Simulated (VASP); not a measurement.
# CmAs (Fm-3m) in VASP: a series of runs

CmAs is run at these levels: PBE+U; tasks: single point.

Everything below comes from runs of VASP 6.6.1. Logs are shortened: lines on timing, memory, paths and dates and some standing lists are left out, and cuts for length are marked.

## (1) The cell of the first run

Symmetry: Fm-3m, No. 225, cubic system. Conventional cell: a = 6.054 Å, b = 6.054 Å, c = 6.054 Å, α = 90.00°, β = 90.00°, γ = 90.00°. Cm (site symmetry m-3m) has 6 As at 3.03 Å within 4.0 Å. As (site symmetry m-3m) has 6 Cm at 3.03 Å within 4.0 Å.

## (2) Single point, PBE+U, collinear spin

Contents of INCAR:

```
PREC     = Accurate       # precision mode
ENCUT    = 500            # plane-wave cutoff, eV
EDIFF    = 1E-6           # SCF threshold, eV
ISMEAR   = 0              # smearing method
SIGMA    = 0.05           # smearing width, eV
LREAL    = False          # projectors in reciprocal space
LASPH    = True           # aspherical terms in the spheres
NELM     = 200            # most SCF steps
ALGO     = Normal         # electronic algorithm
ISIF     = 2              # what is computed and relaxed
LWAVE    = False          # write WAVECAR
LCHARG   = True           # write CHGCAR
ISPIN    = 2              # spin polarisation
MAGMOM   = 7 0            # initial moments
LORBIT   = 11             # projections on sites
LMAXMIX  = 6              # l up to which the mixer works
LDAU     = True           # DFT+U
LDAUTYPE = 2            
LDAUL    = 3 -1           # shell
LDAUU    = 2 0            # U, eV
LDAUJ    = 0 0          
LDAUPRINT= 1            
GGA      = PE             # functional
LELF     = True           # ELF
LVHAR    = True         
NBANDS   = 22             # bands
GGA_COMPAT= False
```

Contents of KPOINTS:

```
regular mesh
0
Gamma
  4 4 4
```

Contents of POSCAR:

```
CmAs
1.0
    0.0000000000      3.0271692020      3.0271692020
    3.0271692020      0.0000000000      3.0271692020
    3.0271692020      3.0271692020      0.0000000000
Cm As
1 1
Direct
    0.5000000000      0.5000000000      0.5000000000
    0.0000000000      0.0000000000      0.0000000000
```

Potentials or basis: VASP PAW PBE potentials, release 64 (Cm, As).

Run with:

```bash
$ cat potpaw_PBE.64/Cm/POTCAR potpaw_PBE.64/As/POTCAR > POTCAR
$ mpirun -np 1 vasp_std > vasp.out
```

OUTCAR:

```text
PREC = Accurate
   ENCUT = 500
   EDIFF = 1E-6
   ISMEAR = 0
   LREAL = False
   LASPH = True
   NELM = 200
   ISIF = 2
   ISPIN = 2
   LORBIT = 11
   GGA = PE

 ion  position               nearest neighbor table
   1  0.500  0.500  0.500-   2 3.03   2 3.03   2 3.03   2 3.03   2 3.03   2 3.03
   2  0.000  0.000  0.000-   1 3.03   1 3.03   1 3.03   1 3.03   1 3.03   1 3.03

  LATTYP: Found a face centered cubic cell.
 ALAT       =     6.0543384040

  Lattice vectors:

 A1 = (   0.0000000000,   3.0271692020,   3.0271692020)
 A2 = (   3.0271692020,   0.0000000000,   3.0271692020)
 A3 = (   3.0271692020,   3.0271692020,   0.0000000000)

Analysis of symmetry for initial positions (statically):
=====================================================================
 Subroutine PRICEL returns:
 Original cell was already a primitive cell.

 Routine SETGRP: Setting up the symmetry group for a
 face centered cubic supercell.

 Subroutine GETGRP returns: Found 48 space group operations
 (whereof 48 operations were pure point group operations)
 out of a pool of 48 trial point group operations.

The static configuration has the point symmetry O_h .

Analysis of symmetry for dynamics (positions and initial velocities):
=====================================================================
 Subroutine PRICEL returns:
 Original cell was already a primitive cell.

 Routine SETGRP: Setting up the symmetry group for a
 face centered cubic supercell.

 Subroutine GETGRP returns: Found 48 space group operations
 (whereof 48 operations were pure point group operations)
 out of a pool of 48 trial point group operations.

The dynamic configuration has the point symmetry O_h .

Analysis of structural, dynamic, and magnetic symmetry:
=====================================================================
 Subroutine PRICEL returns:
 Original cell was already a primitive cell.

 Routine SETGRP: Setting up the symmetry group for a
 face centered cubic supercell.

[... 165 lines left out ...]
  o =  0.9861  v =  0.0000 -1.0000 -0.0000  0.0000 -0.0000  0.0000 -0.0000  0.0000  0.0000  0.0000  0.0000  0.0000  0.0000  0.0000      0.0000  0.0000  0.0000  0.0000  0.0000  0.0000  0.0000  0.0000  0.0000  0.0000  0.0000  0.0000  0.0000  0.0000
  o =  0.9863  v =  0.0003 -0.0000 -0.0004  0.0000  0.4005 -0.8622  0.3102  0.0000  0.0000  0.0000  0.0000  0.0000  0.0000  0.0000      0.0000  0.0000  0.0000  0.0000  0.0000  0.0000  0.0000  0.0000  0.0000  0.0000  0.0000  0.0000  0.0000  0.0000
  o =  0.9863  v = -0.6124 -0.0000  0.7906  0.0000  0.0024  0.0012  0.0018  0.0000  0.0000  0.0000  0.0000  0.0000  0.0000  0.0000      0.0000  0.0000  0.0000  0.0000  0.0000  0.0000  0.0000  0.0000  0.0000  0.0000  0.0000  0.0000  0.0000  0.0000
  o =  0.9863  v = -0.0020  0.0000  0.0025 -0.0000 -0.6816 -0.5066 -0.5280  0.0000  0.0000  0.0000  0.0000  0.0000  0.0000  0.0000      0.0000  0.0000  0.0000  0.0000  0.0000  0.0000  0.0000  0.0000  0.0000  0.0000  0.0000  0.0000  0.0000  0.0000

 number of electron      23.0000000 magnetization       6.9990894

 Free energy of the ion-electron system (eV)
  ---------------------------------------------------
  ext. energy  EPLUGINS =         0.00000000
  ---------------------------------------------------
  free energy    TOTEN  =       -24.72056387 eV

  energy without entropy =      -24.72055269  energy(sigma->0) =      -24.72055828

 E-fermi :   6.6277     XC(G=0): -10.1583

 val. band max:        6.5106366125   @ k =   0.5000   0.5000   0.0000
 cond. band min:       6.7471782525   @ k =   0.5000   0.5000   0.0000
 fundamental gap:      0.2365416401
 Fermi energy:         6.6276959378

 spin component 1

 k-point     1 :       0.0000    0.0000    0.0000
  band No.  band energies     occupation
      1     -45.3779      1.00000
      2     -15.0720      1.00000
      3     -15.0720      1.00000
      4     -15.0720      1.00000
      5      -4.0664      1.00000
      6       2.6945      1.00000
[... 189 lines left out ...]
     21      15.4363      0.00000
     22      15.6895      0.00000
 Fermi energy:         6.6276959378

 spin component 2

 k-point     1 :       0.0000    0.0000    0.0000
  band No.  band energies     occupation
      1     -41.6072      1.00000
      2     -12.3172      1.00000
      3     -12.3172      1.00000
      4     -12.3172      1.00000
      5      -4.0419      1.00000
      6       6.3410      1.00000
[... 189 lines left out ...]
     21      16.3340      0.00000
     22      16.5062      0.00000

------------------------ aborting loop because EDIFF is reached ----------------------------------------

  FORCE on cell =-STRESS in cart. coord.  units (eV):
  Direction    XX          YY          ZZ          XY          YZ          ZX
  --------------------------------------------------------------------------------------
  -------------------------------------------------------------------------------------
  Total       -0.9519709     -0.9519709     -0.9519709      0.0000000     -0.0000000      0.0000000
  in kB      -27.4912288    -27.4912288    -27.4912288      0.0000000     -0.0000000      0.0000000
  external PRESSURE =     -27.4912288 kB  Pullay stress =       0.0000000 kB

 VOLUME and BASIS-vectors are now :
 -----------------------------------------------------------------------------
  energy-cutoff  :      500.00
  volume of cell :       55.48
      direct lattice vectors                 reciprocal lattice vectors
     0.000000000  3.027169202  3.027169202    -0.165170814  0.165170814  0.165170814
     3.027169202  0.000000000  3.027169202     0.165170814 -0.165170814  0.165170814
     3.027169202  3.027169202  0.000000000     0.165170814  0.165170814 -0.165170814

 POSITION                                       TOTAL-FORCE (eV/Angst)
 -----------------------------------------------------------------------------------
      3.02717      3.02717      3.02717         0.000000      0.000000     -0.000000
      0.00000      0.00000      0.00000        -0.000000     -0.000000      0.000000
 -----------------------------------------------------------------------------------
    total drift:                               -0.000000     -0.000000      0.000000

  FREE ENERGIE OF THE ION-ELECTRON SYSTEM (eV)
  ---------------------------------------------------
  free  energy   TOTEN  =       -24.7205638671 eV

  energy  without entropy=      -24.7205526918  energy(sigma->0) =      -24.72055828

 total charge

# of ion       s       p       d       f       tot
--------------------------------------------------
    1        2.149   6.253   0.654   6.990  16.045
    2        1.203   1.622   0.012   0.000   2.837
--------------------------------------------------
tot          3.351   7.875   0.666   6.990  18.882

 magnetization (x)

# of ion       s       p       d       f       tot
--------------------------------------------------
    1        0.020  -0.112   0.139   6.781   6.827
    2       -0.010  -0.088   0.005   0.000  -0.093
--------------------------------------------------
tot          0.010  -0.200   0.144   6.781   6.734
```

stdout:

```text
POSCAR found type information on POSCAR CmAs
 POSCAR found :  2 types and       2 ions
 scaLAPACK will be used
 LDA part: xc-table for (Slater+PW92), standard interpolation
 POSCAR, INCAR and KPOINTS ok, starting setup
 FFT: planning ... GRIDC
 FFT: planning ... GRID_SOFT
 FFT: planning ... GRID
 WAVECAR not read
 entering main loop
```

It took 2 min on 1 thread of Intel Xeon 8259CL, shared host; peak memory 0.23 GiB.

What came out:

| Item | Value |
| --- | --- |
| Free energy | -24.7206 eV |
| Pressure | -2.7 GPa |
| Band gap on the k mesh | zero (filled and empty bands overlap) |
| Net moment | 7.00 μB per cell |
| Site moments | Cm +6.83; As -0.09 μB |
| Valence electrons inside the program's atomic spheres | Cm 16.05; As 2.84 |

Eigenvalues of the final occupation matrices:
| site | spin | trace | eigenvalues |
| --- | --- | --- | --- |
| site 1 f | 1 | 6.90 | 0.98 0.98 0.98 0.99 0.99 0.99 0.99 |
| site 1 f | 2 | 0.11 | 0.00 0.01 0.01 0.01 0.03 0.03 0.03 |

Caveat: the k points lie up to 0.45 Å⁻¹ apart, too coarse for converged energies and pressures of a metal; the magnetic or orbital state may not be the lowest; spin-orbit coupling is left out, which moves the levels of the heavy elements; the U is typed as a test and isn't derived for this compound.

## (3) Single point, PBE+U, collinear spin

This run uses another cell than the first one, of 25.16 Å³/atom.

Contents of INCAR:

```
ALGO = Normal
EDIFF = 1E-6
ENCUT = 500
GGA = PE
GGA_COMPAT = F
ISIF = 2
ISMEAR = 0
ISPIN = 2
LASPH = T
LCHARG = F
LDAU = T
LDAUJ = 0 0
LDAUL = 3 -1
LDAUPRINT = 1
LDAUTYPE = 2
LDAUU = 2 0
LMAXMIX = 6
LORBIT = 11
LREAL = F
LWAVE = F
MAGMOM = 7.44 -0.13
NBANDS = 22
NELM = 200
PREC = Accurate
SIGMA = 0.05
```

Contents of KPOINTS:

```
k-points
0
Gamma
  6 6 6
```

Contents of POSCAR:

```
CmAs
1.0
    0.0000000000      2.9303298629      2.9303298629
    2.9303298629      0.0000000000      2.9303298629
    2.9303298629      2.9303298629      0.0000000000
Cm As
1 1
Direct
    0.5000000000      0.5000000000      0.5000000000
    0.0000000000      0.0000000000      0.0000000000
```

Potentials or basis: VASP PAW PBE potentials, release 64 (Cm, As).

Run with:

```bash
$ cat potpaw_PBE.64/Cm/POTCAR potpaw_PBE.64/As/POTCAR > POTCAR
$ mpirun -np 1 vasp_std > vasp.out
```

It took 2.4 min on 1 thread of Intel Xeon 8259CL, shared host; peak memory 0.22 GiB.

Results (log left out):

- Free energy: -24.7728 eV
- Pressure: 3.4 GPa
- Band gap on the k mesh: zero (filled and empty bands overlap)
- Net moment: 6.97 μB per cell
- Site moments: Cm +6.83; As -0.11 μB
- Valence electrons inside the program's atomic spheres: Cm 16.16; As 2.89

Levels at points of the mesh, in eV from the Fermi level:
Spin up:
```csv
k point,band 11,band 12,band 13,band 14,band 15,band 16,band 17,band 18,band 19,band 20
"(0.00, 0.00, 0.00)",-3.42,-3.42,1.03,1.03,1.03,1.13,1.13,1.13,2.08,2.08
"(0.50, 0.00, 0.00)",-3.49,-3.42,-3.39,-2.37,-2.37,3.92,3.92,4.01,4.17,8.02
"(0.50, 0.50, 0.00)",-3.52,-3.46,-2.22,-0.99,0.00,0.00,3.03,3.40,5.00,5.00
```
Spin down:
| k point | band 6 | band 7 | band 8 | band 9 | band 10 | band 11 |
| --- | --- | --- | --- | --- | --- | --- |
| (0.00, 0.00, 0.00) | -0.42 | -0.42 | -0.42 | 1.89 | 1.99 | 1.99 |
| (0.50, 0.00, 0.00) | -4.51 | -2.09 | -2.09 | 1.71 | 2.02 | 2.02 |
| (0.50, 0.50, 0.00) | -1.88 | -0.75 | -0.75 | -0.22 | 2.15 | 2.16 |

Eigenvalues of the final occupation matrices:
```csv
site,spin,trace,eigenvalues
site 1 f,1,6.88,0.98 0.98 0.98 0.98 0.98 0.98 0.99
site 1 f,2,0.11,0.00 0.01 0.01 0.01 0.03 0.03 0.03
```

Caveat: the magnetic or orbital state may not be the lowest; the cell stands under pressure; spin-orbit coupling is left out, which moves the levels of the heavy elements; the U is typed as a test and isn't derived for this compound.

(Part 1 of 2 ends here.)

The gap in the log of VASP goes by the Fermi energy; the results here count the filled bands.